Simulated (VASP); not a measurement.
# Pt (P6_3/mmc) in VASP: single point with PBEsol

Aim: the single point of Pt with PBEsol.

Everything below comes from runs of VASP 6.6.1. Logs are shortened: lines on timing, memory, paths and dates and some standing lists are left out, and cuts for length are marked.

## (1) The cell of the first run

Symmetry: P6_3/mmc, No. 194, hexagonal system. Conventional cell: a = 2.725 Å, b = 2.725 Å, c = 4.706 Å, α = 90.00°, β = 90.00°, γ = 120.00°. Pt (site symmetry -6m2) has 12 Pt at 2.73 to 2.83 Å within 3.6 Å.

This isn't the form of Pt at room conditions, which is fcc.

## (2) Single point, PBEsol

The input, INCAR:

```
SYSTEM = Pt
ALGO = Normal
EDIFF = 1E-6
ENCUT = 500
GGA = PS
GGA_COMPAT = .False.
ISIF = 2
ISMEAR = 0
LASPH = .True.
LCHARG = .False.
LREAL = .False.
LWAVE = .False.
NBANDS = 17
NELM = 120
PREC = Accurate
SIGMA = 0.1
```

The input, KPOINTS:

```
k-points
0
Gamma
  18 18 10
  0 0 0
```

The input, POSCAR:

```
Pt
1.0
    2.7252415972      0.0000000000      0.0000000000
   -1.3626207986      2.3601284547      0.0000000000
    0.0000000000      0.0000000000      4.7058832318
Pt
2
Direct
    0.3333333333      0.6666666667      0.2500000000
    0.6666666667      0.3333333333      0.7500000000
```

Potentials or basis: VASP PAW PBE potentials, release 64 (Pt).

Run with:

```sh
$ cat potpaw_PBE.64/Pt/POTCAR > POTCAR
$ mpirun -np 1 vasp_std > vasp.out
```

OUTCAR:

```text
SYSTEM = Pt
   EDIFF = 1E-6
   ENCUT = 500
   GGA = PS
   ISIF = 2
   ISMEAR = 0
   LASPH = .True.
   LREAL = .False.
   NELM = 120
   PREC = Accurate

 ion  position               nearest neighbor table
   1  0.333  0.667  0.250-   2 2.83   2 2.83   2 2.83   2 2.83   2 2.83   2 2.83
   2  0.667  0.333  0.750-   1 2.83   1 2.83   1 2.83   1 2.83   1 2.83   1 2.83

  LATTYP: Found a hexagonal cell.
 ALAT       =     2.7252415972
 C/A-ratio  =     1.7267765312

  Lattice vectors:

 A1 = (   2.7252415972,   0.0000000000,   0.0000000000)
 A2 = (  -1.3626207986,   2.3601284547,   0.0000000000)
 A3 = (   0.0000000000,   0.0000000000,   4.7058832318)

Analysis of symmetry for initial positions (statically):
=====================================================================
 Subroutine PRICEL returns:
 Original cell was already a primitive cell.

 Routine SETGRP: Setting up the symmetry group for a
 hexagonal supercell.

 Subroutine GETGRP returns: Found 24 space group operations
 (whereof 12 operations were pure point group operations)
 out of a pool of 24 trial point group operations.

The static configuration has the point symmetry D_3d.
 The point group associated with its full space group is D_6h.

Analysis of symmetry for dynamics (positions and initial velocities):
=====================================================================
 Subroutine PRICEL returns:
 Original cell was already a primitive cell.

 Routine SETGRP: Setting up the symmetry group for a
 hexagonal supercell.

 Subroutine GETGRP returns: Found 24 space group operations
 (whereof 12 operations were pure point group operations)
 out of a pool of 24 trial point group operations.

The dynamic configuration has the point symmetry D_3d.
 The point group associated with its full space group is D_6h.

 Subroutine INISYM returns: Found 24 space group operations
 (whereof 12 operations are pure point group operations),
 and found     1 'primitive' translations

----------------------------------------------------------------------------------------

                                     Primitive cell

  volume of cell :      30.2679

  direct lattice vectors                    reciprocal lattice vectors
     2.725241597  0.000000000  0.000000000     0.366939944  0.211852876  0.000000000
    -1.362620799  2.360128455  0.000000000     0.000000000  0.423705751  0.000000000
     0.000000000  0.000000000  4.705883232     0.000000000  0.000000000  0.212499960

  length of vectors
     2.725241597  2.725241597  4.705883232     0.423705751  0.423705751  0.212499960

  position of ions in fractional coordinates (direct lattice)
     0.333333333  0.666666667  0.250000000
     0.666666667  0.333333333  0.750000000

  ion indices of the primitive-cell ions
   primitive index   ion index
                 1           1
                 2           2

----------------------------------------------------------------------------------------

 KPOINTS: k-points

Automatic generation of k-mesh.
 Grid dimensions read from file:
 generate k-points for:   18   18   10

 Generating k-lattice:

  Cartesian coordinates                     Fractional coordinates (reciprocal lattice)
     0.020385552  0.011769604  0.000000000     0.055555556  0.000000000  0.000000000
     0.000000000  0.023539208  0.000000000     0.000000000  0.055555556  0.000000000
     0.000000000  0.000000000  0.021249996     0.000000000  0.000000000  0.100000000

  Length of vectors
     0.023539208  0.023539208  0.021249996

  Shift w.r.t. Gamma in fractional coordinates (k-lattice)
     0.000000000  0.000000000  0.000000000

 Subroutine IBZKPT returns following result:
 ===========================================

 Found    222 irreducible k-points:

 Following reciprocal coordinates:
            Coordinates               Weight
  0.000000  0.000000  0.000000      1.000000
  0.055556  0.000000  0.000000      6.000000
  0.111111  0.000000  0.000000      6.000000
  0.166667  0.000000  0.000000      6.000000
  0.222222  0.000000  0.000000      6.000000
  0.277778  0.000000  0.000000      6.000000
[... 16 lines left out ...]
  0.333333  0.111111  0.000000     12.000000
  0.388889  0.111111  0.000000     12.000000
 [... further k-points ...]
   k-points           NKPTS =    222   k-points in BZ     NKDIM =    222   number of bands    NBANDS=     17
   number of dos      NEDOS =    301   number of ions     NIONS =      2
   total plane-waves  NPLWV =  14400
   dimension x,y,z NGX =    20 NGY =   20 NGZ =   36
   dimension x,y,z NGXF=    40 NGYF=   40 NGZF=   72
   ions per type =               2
   NGX,Y,Z   is equivalent  to a cutoff of  12.20, 12.20, 12.72 a.u.
   NGXF,Y,Z  is equivalent  to a cutoff of  24.40, 24.40, 25.44 a.u.
 SYSTEM =  Pt
   PREC   = accura    normal or accurate (medium, high low for compatibility)
   ISTART =      0    job   : 0-new  1-cont  2-samecut
   ICHARG =      2    charge: 1-file 2-atom 10-const
   ISPIN  =      1    spin polarized calculation?
   LNONCOLLINEAR =      F non collinear calculations
   LSORBIT =      F    spin-orbit coupling
   LASPH  =      T    aspherical Exc in radial PAW
   ENCUT  =  500.0 eV  36.75 Ry    6.06 a.u.   4.97  4.97  8.58*2*pi/ulx,y,z
   NELM   =    120;   NELMIN=  2; NELMDL= -5     # of ELM steps
   EDIFF  = 0.1E-05   stopping-criterion for ELM
   LREAL  =      F    real-space projection
   EDIFFG = 0.1E-04   stopping-criterion for IOM
   NSW    =      0    number of steps for IOM
   IBRION =     -1    ionic relax: 0-MD 1-quasi-New 2-CG
   NFREE  =      0    steps in history (QN), initial steepest desc. (CG)
   ISIF   =      2    stress and relaxation
   ISYM   =      2    0-nonsym 1-usesym 2-fastsym
   POTIM  = 0.5000    time-step for ionic-motion
   TEBEG  =    0.0;   TEEND  =   0.0 temperature during run
   PSTRESS=    0.0 pullay stress
   NELECT =      20.0000    total number of electrons
   NUPDOWN=      -1.0000    fix difference up-down
   EMIN   =  10.00;   EMAX   =-10.00  energy-range for DOS
   EFERMI =   0.00;   METHOD = LEGACY
   ISMEAR =     0;   SIGMA  =   0.10  broadening in eV -4-tet -1-fermi 0-gaus
   EFERMI_NEDOS =   21; number of points for ismear=-14 and -15
   IALGO  =     38    algorithm
   IMIX   =      4    mixing-type and parameters
     AMIX     =   0.40;   BMIX     =  1.00
     AMIX_MAG =   1.60;   BMIX_MAG =  1.00
  volume/ion in A,a.u.               =      15.13       102.13
  Fermi-wavevector in a.u.,A,eV,Ry     =   1.425906  2.694572 27.663473  2.033208
  Thomas-Fermi vector in A             =   2.546240
   LORBIT       =      0    0 simple, 1 ext, 2 COOP (PROOUT), +10 PAW based schemes
   GGA     = PS    functional components
   LHFCALC =     F    Hartree Fock is set to
   AEXX    =    0.0000 exact exchange contribution
   IVDW    =     0    specifies the selected vdW correction
   LEPSILON=     F    determine dielectric tensor
   LRPA    =     F    only Hartree local field effects (RPA)
 non-spin polarized calculation
 Gauss-broadening in eV      SIGMA  =   0.10
  energy-cutoff  :      500.00
  volume of cell :       30.27
 maximum number of plane-waves:       786
 NGX is ok and might be reduce to    20

 number of electron      20.0000000 magnetization

 Free energy of the ion-electron system (eV)
  ---------------------------------------------------
  ext. energy  EPLUGINS =         0.00000000
  ---------------------------------------------------
  free energy    TOTEN  =       -13.80883039 eV

  energy without entropy =      -13.79001156  energy(sigma->0) =      -13.79942098

 E-fermi :  10.9985     XC(G=0): -13.6032

 val. band max:       10.9982673150   @ k =   0.3889   0.1667   0.1000
 cond. band min:      11.0007182532   @ k =   0.2222   0.1667   0.4000
 fundamental gap:      0.0024509382
 Fermi energy:        10.9984721844

 k-point     1 :       0.0000    0.0000    0.0000
  band No.  band energies     occupation
      1       0.7687      2.00000
      2       3.4956      2.00000
      3       6.8102      2.00000
      4       7.3298      2.00000
      5       7.3298      2.00000
      6       7.7332      2.00000
[... 9 lines left out ...]
     16      28.2852      0.00000
     17      32.4137      0.00000

 k-point     2 :       0.0556    0.0000    0.0000
  band No.  band energies     occupation
      1       0.8853      2.00000
      2       3.6038      2.00000
      3       6.7964      2.00000
      4       7.3253      2.00000
      5       7.4208      2.00000
      6       7.6727      2.00000
[... 9 lines left out ...]
     16      28.4569      0.00000
     17      31.6894      0.00000

 k-point     3 :       0.1111    0.0000    0.0000
  band No.  band energies     occupation
      1       1.2264      2.00000
      2       3.9091      2.00000
      3       6.6963      2.00000
      4       7.3512      2.00000
      5       7.5621      2.00000
      6       7.6894      2.00000
[... 9 lines left out ...]
     16      28.7431      0.00000
     17      30.5324      0.00000

 k-point     4 :       0.1667    0.0000    0.0000
  band No.  band energies     occupation
      1       1.7628      2.00000
      2       4.3362      2.00000
      3       6.5243      2.00000
      4       7.1881      2.00000
      5       7.4113      2.00000
      6       7.7638      2.00000
[... 9 lines left out ...]
     16      28.7503      0.00000
     17      29.2263      0.00000
[... 343 lines left out ...]
      1       4.0636      2.00000
      2       4.9227      2.00000
      3       5.5634      2.00000
      4       6.5814      2.00000
      5       7.2973      2.00000
      6       7.3873      2.00000
[... 9 lines left out ...]
     16      26.1493      0.00000
     17      27.2198      0.00000

 k-point    23 :       0.3333    0.1111    0.0000
  band No.  band energies     occupation
      1       4.4062      2.00000
      2       4.7185      2.00000
      3       5.2446      2.00000
      4       7.0087      2.00000
      5       7.3095      2.00000
      6       7.6889      2.00000
[... 9 lines left out ...]
     16      25.1200      0.00000
     17      25.5149      0.00000

 k-point    24 :       0.3889    0.1111    0.0000
  band No.  band energies     occupation
      1       4.5055      2.00000
      2       4.6002      2.00000
      3       5.0501      2.00000
      4       7.3179      2.00000
      5       7.4867      2.00000
      6       7.5940      2.00000
[... 9 lines left out ...]
     16      23.5160      0.00000
     17      25.0229      0.00000

 [... further k-points ...]
[... 5 lines left out ...]
  --------------------------------------------------------------------------------------
  -------------------------------------------------------------------------------------
  Total       -0.0560898     -0.0560898     -0.0858162     -0.0000000      0.0000000      0.0000000
  in kB       -2.9690183     -2.9690183     -4.5425320     -0.0000000      0.0000000      0.0000000
  external PRESSURE =      -3.4935228 kB  Pullay stress =       0.0000000 kB

 VOLUME and BASIS-vectors are now :
 -----------------------------------------------------------------------------
  energy-cutoff  :      500.00
  volume of cell :       30.27
      direct lattice vectors                 reciprocal lattice vectors
     2.725241597  0.000000000  0.000000000     0.366939944  0.211852876  0.000000000
    -1.362620799  2.360128455  0.000000000     0.000000000  0.423705751  0.000000000
     0.000000000  0.000000000  4.705883232     0.000000000  0.000000000  0.212499960

 POSITION                                       TOTAL-FORCE (eV/Angst)
 -----------------------------------------------------------------------------------
     -0.00000      1.57342      1.17647        -0.000000     -0.000000      0.000000
      1.36262      0.78671      3.52941         0.000000      0.000000      0.000000
 -----------------------------------------------------------------------------------
    total drift:                               -0.000000      0.000000     -0.000000

  FREE ENERGIE OF THE ION-ELECTRON SYSTEM (eV)
  ---------------------------------------------------
  free  energy   TOTEN  =       -13.8088303905 eV

  energy  without entropy=      -13.7900115624  energy(sigma->0) =      -13.79942098
```

Run time: 66 s. Hardware: 1 thread of Intel Xeon Platinum 8375C at 2.90GHz (Ice Lake), shared host; peak memory 0.21 GiB.

What came out:

| Property | Result |
| --- | --- |
| Free energy | -13.8088 eV |
| Pressure | -0.3 GPa |
| Band gap on the k mesh | zero (bands 10 and 11 overlap by 1.37 eV) |

Levels at points of the mesh, in eV from the Fermi level:
| k point | band 7 | band 8 | band 9 | band 10 | band 11 | band 12 | band 13 | band 14 |
| --- | --- | --- | --- | --- | --- | --- | --- | --- |
| (0.00, 0.00, 0.00) | -3.27 | -1.96 | -1.96 | -0.94 | -0.23 | -0.23 | 5.00 | 15.00 |
| (0.50, 0.00, 0.00) | -2.86 | 0.04 | 0.30 | 0.53 | 2.32 | 3.84 | 7.44 | 9.03 |
| (0.00, 0.00, 0.50) | -3.67 | -3.67 | -0.84 | -0.84 | -0.84 | -0.84 | 12.28 | 12.28 |
| (0.50, 0.00, 0.50) | -0.97 | -0.97 | 0.43 | 0.43 | 1.65 | 1.65 | 6.73 | 6.73 |

Caveat: the PAW data sets were made with another functional, which shifts forces and pressure a little; spin-orbit coupling is left out, which moves the levels of the heavy elements.
